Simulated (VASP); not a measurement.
# LaFeO2 (P1) in VASP: single point with r2SCAN+U

Aim: the single point of LaFeO2 with r2SCAN+U.

All numbers are computed with VASP 6.6.1; they aren't measurements. Logs are shortened: lines on timing, memory, paths and dates and some standing lists are left out, and cuts for length are marked.

### 1 The cell of the first run

The typed cell holds 4 atoms: a = 4.084 Å, b = 4.063 Å, c = 3.533 Å, α = 89.62°, β = 89.70°, γ = 90.33°.

### 2 Single point, r2SCAN+U

POSCAR

```
LaFeO2
1.0
    4.0840360000     -0.0116550000      0.0106190000
   -0.0116550000      4.0627950000      0.0134520000
    0.0092450000      0.0117120000      3.5327050000
La Fe O
1 1 2
Direct
    0.4922570000      0.4645650000      0.5532900000
    0.0021420000      0.9814860000      0.0503520000
    0.5274450000      0.9779630000      0.9844520000
    0.0456950000      0.4771110000      0.0256460000
```

INCAR.step1

```
PREC = Accurate ; ENCUT = 660
ISMEAR = -1 ; SIGMA = 0.1
LREAL = F ; LASPH = T
NELM = 200 ; LMAXMIX = 6
LDAU = T ; LDAUTYPE = 1
LDAUL = -1 2 -1 ; LDAUU = 0 2.59 0
LDAUJ = 0 0.56 0 ; NBANDS = 28
GGA = PE ; ALGO = Normal
EDIFF = 1E-5 ; LWAVE = T
LCHARG = F ; GGA_COMPAT = F
```

INCAR.step2

```
PREC = Accurate ; ENCUT = 660
EDIFF = 1E-6 ; ISMEAR = -1
SIGMA = 0.1 ; LREAL = F
LASPH = T ; NELM = 200
ALGO = Normal ; ISIF = 2
LWAVE = F ; LCHARG = F
LMAXMIX = 6 ; LDAU = T
LDAUTYPE = 1 ; LDAUL = -1 2 -1
LDAUU = 0 2.59 0 ; LDAUJ = 0 0.56 0
LDAUPRINT = 1 ; METAGGA = R2SCAN
LMIXTAU = T ; NBANDS = 28
ISTART = 1 ; GGA_COMPAT = F
```

KPOINTS

```
regular mesh
0
Gamma
  5 5 5
```

Potentials or basis: VASP PAW PBE potentials, release 64 (La, Fe_sv, O).

Started as:

```console
cat potpaw_PBE.64/La/POTCAR potpaw_PBE.64/Fe_sv/POTCAR potpaw_PBE.64/O/POTCAR > POTCAR
cp INCAR.step1 INCAR
mpirun -np 1 vasp_std > vasp.out
cp INCAR.step2 INCAR
mpirun -np 1 vasp_std > vasp.out
```

OUTCAR:

```text
PREC = Accurate
   ENCUT = 660
   EDIFF = 1E-6
   ISMEAR = -1
   LREAL = F
   LASPH = T
   NELM = 200
   ISIF = 2
   METAGGA = R2SCAN
   ISTART = 1

 ion  position               nearest neighbor table
   1  0.492  0.465  0.553-   4 2.47   3 2.49   3 2.59   4 2.62   4 2.82
   2  0.002  0.981  0.050-   3 1.95   4 2.02   4 2.06   3 2.16
   3  0.527  0.978  0.984-   2 1.95   2 2.16   1 2.49   1 2.59
   4  0.046  0.477  0.026-   2 2.02   2 2.06   1 2.47   1 2.62   1 2.82

  LATTYP: Found a triclinic cell.
 ALAT       =     5.3860521258
 B/A-ratio  =     0.7582671575
 C/A-ratio  =     1.0028791304
 COS(alpha) =     0.0008918392
 COS(beta)  =     0.4329173557
 COS(gamma) =     0.7548514999

  Lattice vectors:

 A1 = (   4.0747910000,  -0.0233670000,  -3.5220860000)
 A2 = (   4.0840360000,  -0.0116550000,   0.0106190000)
 A3 = (   0.0024100000,  -4.0745070000,  -3.5461570000)

Analysis of symmetry for initial positions (statically):
=====================================================================
 Subroutine PRICEL returns:
 Original cell was already a primitive cell.

 Routine SETGRP: Setting up the symmetry group for a
 triclinic supercell.

 Subroutine GETGRP returns: Found  1 space group operations
 (whereof  1 operations were pure point group operations)
 out of a pool of  2 trial point group operations.

The static configuration has the point symmetry C_1 .

Analysis of symmetry for dynamics (positions and initial velocities):
=====================================================================
 Subroutine PRICEL returns:
 Original cell was already a primitive cell.

 Routine SETGRP: Setting up the symmetry group for a
 triclinic supercell.

 Subroutine GETGRP returns: Found  1 space group operations
 (whereof  1 operations were pure point group operations)
 out of a pool of  2 trial point group operations.

The dynamic configuration has the point symmetry C_1 .

 Subroutine INISYM returns: Found  1 space group operations
 (whereof  1 operations are pure point group operations),
 and found     1 'primitive' translations

----------------------------------------------------------------------------------------

                                     Primitive cell

  volume of cell :      58.6152

  direct lattice vectors                    reciprocal lattice vectors
     4.084036000 -0.011655000  0.010619000     0.244859507  0.000704561 -0.000643127
    -0.011655000  4.062795000  0.013452000     0.000704562  0.246140702 -0.000817876
     0.009245000  0.011712000  3.532705000    -0.000738709 -0.000939384  0.283074254

  length of vectors
     4.084066436  4.062833987  3.532736511     0.244861365  0.246143069  0.283076776

  position of ions in fractional coordinates (direct lattice)
     0.492257000  0.464565000  0.553290000
     0.002142000  0.981486000  0.050352000
     0.527445000  0.977963000  0.984452000
     0.045695000  0.477111000  0.025646000

  ion indices of the primitive-cell ions
   primitive index   ion index
                 1           1
                 2           2
                 3           3
                 4           4

----------------------------------------------------------------------------------------

 KPOINTS: regular mesh

Automatic generation of k-mesh.
 Grid dimensions read from file:
 generate k-points for:    5    5    5

 Generating k-lattice:
[... 46 lines left out ...]
   total plane-waves  NPLWV =  38880
   dimension x,y,z NGX =    36 NGY =   36 NGZ =   30
   dimension x,y,z NGXF=    72 NGYF=   72 NGZF=   60
   ions per type =               1   1   2
   NGX,Y,Z   is equivalent  to a cutoff of  14.65, 14.73, 14.12 a.u.
   NGXF,Y,Z  is equivalent  to a cutoff of  29.31, 29.46, 28.24 a.u.
 SYSTEM =  unknown system
   PREC   = accura    normal or accurate (medium, high low for compatibility)
   ISTART =      1    job   : 0-new  1-cont  2-samecut
   ICHARG =      0    charge: 1-file 2-atom 10-const
   ISPIN  =      1    spin polarized calculation?
   LNONCOLLINEAR =      F non collinear calculations
   LSORBIT =      F    spin-orbit coupling
   LASPH  =      T    aspherical Exc in radial PAW
   ENCUT  =  660.0 eV  48.51 Ry    6.96 a.u.   8.56  8.51  7.40*2*pi/ulx,y,z
   NELM   =    200;   NELMIN=  2; NELMDL=  0     # of ELM steps
   EDIFF  = 0.1E-05   stopping-criterion for ELM
   LREAL  =      F    real-space projection
   EDIFFG = 0.1E-04   stopping-criterion for IOM
   NSW    =      0    number of steps for IOM
   IBRION =     -1    ionic relax: 0-MD 1-quasi-New 2-CG
   NFREE  =      0    steps in history (QN), initial steepest desc. (CG)
   ISIF   =      2    stress and relaxation
   ISYM   =      2    0-nonsym 1-usesym 2-fastsym
   POTIM  = 0.5000    time-step for ionic-motion
   TEBEG  =    0.0;   TEEND  =   0.0 temperature during run
   PSTRESS=    0.0 pullay stress
   NELECT =      39.0000    total number of electrons
   NUPDOWN=      -1.0000    fix difference up-down
   EMIN   =  10.00;   EMAX   =-10.00  energy-range for DOS
   EFERMI =   0.00;   METHOD = LEGACY
   ISMEAR =    -1;   SIGMA  =   0.10  broadening in eV -4-tet -1-fermi 0-gaus
   EFERMI_NEDOS =   21; number of points for ismear=-14 and -15
   IALGO  =     38    algorithm
   IMIX   =      4    mixing-type and parameters
     AMIX     =   0.40;   BMIX     =  1.00
     AMIX_MAG =   1.60;   BMIX_MAG =  1.00
  volume/ion in A,a.u.               =      14.65        98.89
  Fermi-wavevector in a.u.,A,eV,Ry     =   1.429199  2.700795 27.791412  2.042611
  Thomas-Fermi vector in A             =   2.549179
   LORBIT       =      0    0 simple, 1 ext, 2 COOP (PROOUT), +10 PAW based schemes
 LDA+U is selected, type is set to LDAUTYPE =  1
   angular momentum for each species LDAUL =    -1    2   -1
   U (eV)           for each species LDAUU =   0.0  2.6  0.0
   J (eV)           for each species LDAUJ =   0.0  0.6  0.0
   METAGGA = R2SCAN    functional components
   LHFCALC =     F    Hartree Fock is set to
   AEXX    =    0.0000 exact exchange contribution
   IVDW    =     0    specifies the selected vdW correction
   LEPSILON=     F    determine dielectric tensor
   LRPA    =     F    only Hartree local field effects (RPA)
 non-spin polarized calculation
  energy-cutoff  :      660.00
  volume of cell :       58.62
 maximum number of plane-waves:      2280
 NGX is ok and might be reduce to    36
   NGX = 17   NGY = 17   NGZ = 15

atom =   2  type =  2  l = 2

 onsite density matrix

spin component  1

  0.8509 -0.0021 -0.0009  0.0016  0.0036
 -0.0021  0.7898 -0.0037 -0.0017  0.0009
 -0.0009 -0.0037  0.2677  0.0034  0.0029
  0.0016 -0.0017  0.0034  0.8036 -0.0065
  0.0036  0.0009  0.0029 -0.0065  0.1276

spin component  2

  0.8509 -0.0021 -0.0009  0.0016  0.0036
 -0.0021  0.7898 -0.0037 -0.0017  0.0009
 -0.0009 -0.0037  0.2677  0.0034  0.0029
  0.0016 -0.0017  0.0034  0.8036 -0.0065
  0.0036  0.0009  0.0029 -0.0065  0.1276

 occupancies and eigenvectors

  o =  0.1274  v =  0.0051  0.0015  0.0207 -0.0098 -0.9997  0.0000  0.0000  0.0000  0.0000  0.0000      0.0000  0.0000  0.0000  0.0000  0.0000  0.0000  0.0000  0.0000  0.0000  0.0000
  o =  0.1274  v =  0.0000  0.0000  0.0000  0.0000  0.0000  0.0051  0.0015  0.0207 -0.0098 -0.9997      0.0000  0.0000  0.0000  0.0000  0.0000  0.0000  0.0000  0.0000  0.0000  0.0000
  o =  0.2678  v =  0.0000  0.0000  0.0000  0.0000  0.0000 -0.0015 -0.0071 -0.9997  0.0061 -0.0208      0.0000  0.0000  0.0000  0.0000  0.0000  0.0000  0.0000  0.0000  0.0000  0.0000
  o =  0.2678  v = -0.0015 -0.0071 -0.9997  0.0061 -0.0208  0.0000  0.0000  0.0000  0.0000  0.0000      0.0000  0.0000  0.0000  0.0000  0.0000  0.0000  0.0000  0.0000  0.0000  0.0000
  o =  0.7896  v = -0.0312 -0.9924  0.0064 -0.1192 -0.0004  0.0000  0.0000  0.0000  0.0000  0.0000      0.0000  0.0000  0.0000  0.0000  0.0000  0.0000  0.0000  0.0000  0.0000  0.0000
  o =  0.7896  v =  0.0000  0.0000  0.0000  0.0000  0.0000 -0.0312 -0.9924  0.0064 -0.1192 -0.0004      0.0000  0.0000  0.0000  0.0000  0.0000  0.0000  0.0000  0.0000  0.0000  0.0000
  o =  0.8038  v =  0.0379  0.1179 -0.0072 -0.9922  0.0099  0.0000  0.0000  0.0000  0.0000  0.0000      0.0000  0.0000  0.0000  0.0000  0.0000  0.0000  0.0000  0.0000  0.0000  0.0000
  o =  0.8038  v =  0.0000  0.0000  0.0000  0.0000  0.0000  0.0379  0.1179 -0.0072 -0.9922  0.0099      0.0000  0.0000  0.0000  0.0000  0.0000  0.0000  0.0000  0.0000  0.0000  0.0000
  o =  0.8511  v =  0.9988 -0.0355 -0.0011  0.0340  0.0047  0.0000  0.0000  0.0000  0.0000  0.0000      0.0000  0.0000  0.0000  0.0000  0.0000  0.0000  0.0000  0.0000  0.0000  0.0000
  o =  0.8511  v =  0.0000  0.0000  0.0000  0.0000  0.0000  0.9988 -0.0355 -0.0011  0.0340  0.0047      0.0000  0.0000  0.0000  0.0000  0.0000  0.0000  0.0000  0.0000  0.0000  0.0000

 number of electron      39.0000007 magnetization

 Free energy of the ion-electron system (eV)
  ---------------------------------------------------
  ext. energy  EPLUGINS =         0.00000000
  ---------------------------------------------------
  free energy    TOTEN  =       -62.67000073 eV

  energy without entropy =      -62.59483631  energy(sigma->0) =      -62.63241852

 E-fermi :   8.2875     XC(G=0): -11.7520

 val. band max:        8.1769663752   @ k =  -0.2000  -0.4000   0.2000
 cond. band min:       8.4361401849   @ k =   0.4000  -0.4000   0.4000
 fundamental gap:      0.2591738096
 Fermi energy:         8.2875234218

 k-point     1 :       0.0000    0.0000    0.0000
  band No.  band energies     occupation
      1     -80.8743      2.00000
      2     -45.7178      2.00000
      3     -45.7035      2.00000
      4     -45.6365      2.00000
      5     -25.2692      2.00000
      6     -11.5949      2.00000
[... 733 lines left out ...]
     27      11.4672      0.00000
     28      11.5562      0.00000

 [... further k-points ...]

------------------------ aborting loop because EDIFF is reached ----------------------------------------

  FORCE on cell =-STRESS in cart. coord.  units (eV):
  Direction    XX          YY          ZZ          XY          YZ          ZX
  --------------------------------------------------------------------------------------
  -------------------------------------------------------------------------------------
  Total       -5.5242873     -6.1928955     -4.6329758      0.2312153     -0.2564181     -0.1431207
  in kB     -150.9997733   -169.2753777   -126.6368402      6.3199939     -7.0088828     -3.9120320
  external PRESSURE =    -148.9706638 kB  Pullay stress =       0.0000000 kB

 VOLUME and BASIS-vectors are now :
 -----------------------------------------------------------------------------
  energy-cutoff  :      660.00
  volume of cell :       58.62
      direct lattice vectors                 reciprocal lattice vectors
     4.084036000 -0.011655000  0.010619000     0.244859507  0.000704561 -0.000643127
    -0.011655000  4.062795000  0.013452000     0.000704562  0.246140702 -0.000817876
     0.009245000  0.011712000  3.532705000    -0.000738709 -0.000939384  0.283074254

 POSITION                                       TOTAL-FORCE (eV/Angst)
 -----------------------------------------------------------------------------------
      2.01010      1.88818      1.96609         0.210040      0.206575     -0.277672
     -0.00223      3.98814      0.19110         1.003067     -0.272479     -0.613470
      2.15181      3.97865      3.49653        -0.680996     -0.018789      0.565087
      0.18130      1.93817      0.09750        -0.532112      0.084693      0.326056
 -----------------------------------------------------------------------------------
    total drift:                               -0.012102      0.044282     -0.000672

  FREE ENERGIE OF THE ION-ELECTRON SYSTEM (eV)
  ---------------------------------------------------
  free  energy   TOTEN  =       -62.6700007320 eV

  energy  without entropy=      -62.5948363135  energy(sigma->0) =      -62.63241852
```

Run time: 5.4 min. Hardware: 1 thread of Intel Xeon 6975P-C (Granite Rapids), shared host; peak memory 0.32 GiB.

Results:

```
Free energy            : -62.6700 eV
Pressure               : -14.9 GPa
Largest force          : 1.207 eV/Å
Band gap on the k mesh : zero (an odd number of electrons rules out a gap without spin polarisation)
```

Forces on the atoms (eV/Å):
```
La   0.210  0.207 -0.278
Fe   1.003 -0.272 -0.613
O   -0.681 -0.019  0.565
O   -0.532  0.085  0.326
```

Stress tensor (GPa, compression positive):
```
-15.10   0.63  -0.39
  0.63 -16.93  -0.70
 -0.39  -0.70 -12.66
```

Levels at points of the mesh, in eV from the Fermi level:
```csv
k point,band 16,band 17,band 18,band 19,band 20,band 21,band 22,band 23,band 24,band 25
"(0.00, 0.00, 0.00)",-3.13,-1.56,-1.26,-0.92,-0.79,1.59,2.11,2.79,2.90,3.06
```

Eigenvalues of the final occupation matrices:
| site | spin | trace | eigenvalues |
| --- | --- | --- | --- |
| site 2 d | 1 | 2.84 | 0.13 0.27 0.79 0.80 0.85 |
| site 2 d | 2 | 2.84 | 0.13 0.27 0.79 0.80 0.85 |

Caveat: the cell stands under tension; the PAW data sets were made with another functional, which shifts forces and pressure a little; spin-orbit coupling is left out, which moves the levels of the heavy elements; an odd number of electrons without spin polarisation forces a metal; a magnetic or distorted state may lie lower; the run has no spin polarisation; U without spin polarisation on a metal has little footing. Spin polarisation is off, so any magnetic state and its effect on volume and gap are missing.
